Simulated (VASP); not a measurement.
Runs of VASP 6.6.1 on SiNi3. The structure is that of space group Pm-3m (No. 221), or close to it. The cells are those of the table. 

| cell | gap on the mesh (eV) | pressure (GPa) |
| --- | --- | --- |
| a = 3.678 Å, 4 atoms | none | (a) |
| a = 3.394 Å, 4 atoms | none | 25.9 |
| a = 3.232 Å, 4 atoms | none | 91.7 |
| a = 3.470 Å, 4 atoms | none | 7.1 |

Alike in all rows: task single point; level PBE; potentials or basis VASP PAW PBE potentials, release 64 (Si, Ni); no spin polarisation; k mesh 7 × 7 × 7; cutoff (eV) 600; smearing fermi-dirac 0.05 eV.

Task: Estimate the missing entries.

Result: (a) -21.6.

Caveats: the cell stands under pressure (at least some runs); the cell stands under tension (at least some runs).

A gap of «none» marks levels without a gap at the run's occupations.

Time and hardware: 4 timed runs behind this (PBE single point; inputs of 4 atoms) needed 23 to 42 s of wall time each, on one MPI rank of Intel Xeon 8481C. Launch command: `mpirun -np 1 vasp_std > vasp.out`. The hosts were shared with other jobs.
